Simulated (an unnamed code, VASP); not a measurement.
## Two plane-wave programs on Ge2TeS

INCAR

```
PREC     = Accurate       # precision mode
ENCUT    = 520            # plane-wave cutoff, eV
EDIFF    = 1E-6           # SCF threshold, eV
ISMEAR   = 0              # smearing method
SIGMA    = 0.01           # smearing width, eV
LREAL    = F              # projectors in reciprocal space
LASPH    = T              # aspherical terms in the spheres
NELM     = 60             # most SCF steps
ALGO     = Normal         # electronic algorithm
ISIF     = 2              # what is computed and relaxed
LWAVE    = F              # write WAVECAR
LCHARG   = T              # write CHGCAR
GGA      = PE             # functional
LELF     = T              # ELF
LVHAR    = T            
NBANDS   = 28             # bands
```

KPOINTS

```
regular mesh
0
Gamma
  6 6 6
```

The input POSCAR:

```
Ge2TeS
1.0
    1.9871086099      1.1472576909      6.4526785104
   -1.9871086099      1.1472576909      6.4526785104
    0.0000000000     -2.2945153816      6.4526785104
S Te Ge
1 1 2
Direct
    1.0000000000      0.0000000000      0.0000000000
    0.5000000000      0.5000000000      0.5000000000
    0.2589064964      0.2589064964      0.2589064964
    0.7410935036      0.7410935036      0.7410935036
```

Input for the unnamed code:

```yaml
crystal:
  lattice:
    - [1.9871086099, 1.1472576909, 6.4526785104]
    - [-1.9871086099, 1.1472576909, 6.4526785104]
    - [0.0, -2.2945153816, 6.4526785104]
  atoms:
    - { symbol: S, position: [1.0, 0.0, 0.0] }
    - { symbol: Te, position: [0.5, 0.5, 0.5] }
    - { symbol: Ge, position: [0.2589064964, 0.2589064964, 0.2589064964] }
    - { symbol: Ge, position: [0.7410935036, 0.7410935036, 0.7410935036] }
kpoints:
  mp_grid: { grid: [6, 6, 6] }
hamiltonian:
  xc: pbe
scf:
  occupations: { method: fixed }
  n_extra_bands: 5
output:
  forces: true
  stress: true
  eigenvalues: true
```

Alike in both runs: task single point; functional PBE; k mesh 6 × 6 × 6; no spin polarisation.

|  | VASP | unnamed code |
| --- | --- | --- |
| version | VASP 6.6.1 | unnamed code |
| potentials or method | VASP PAW PBE potentials, release 64 (S, Te, Ge_d) | plane waves, PAW |
| plane-wave cutoff (eV) | 520 | 420 |
| occupations | gaussian, width 0.01 eV | fixed |
| valence electrons in the cell | 40 | 50 |

```csv
,VASP,unnamed code,unnamed code less VASP
gap on the k mesh at the Fermi level (eV),0.06,0.06,0.000
pressure (GPa),4.0,4.0,+0.03
"traceless stress, the component that is largest in VASP (GPa)",-0.15,-0.15,-0.001
rms of the force components (eV/Å),0.023,0.023,-0.0007
```

Atom by atom the forces differ by 0.001 eV/Å (rms over components). VASP's potentials hold 40 valence electrons a cell and the unnamed code's 50, so a difference there can come from the potentials and not from the codes.

Neither program's run includes spin-orbit coupling.

Time and hardware:

|  | unnamed code | VASP |
| --- | --- | --- |
| wall time | 2.8 s | not given |
| run on | 2 threads | 1 core |
| processor | Arm Neoverse V1 | Intel Xeon 6975P-C (Granite Rapids) |
| launch command | `dft run input.yaml --threads 2 --pin off --max-ram 2764MiB --backend cpu --events-out ev --progress --plain --runs-dir out` | `mpirun -np 1 vasp_std > vasp.out` |

Each run was timed once on a host shared with other jobs, which can slow it. A run may also have computed things that aren't shown. The unnamed code was a development build.
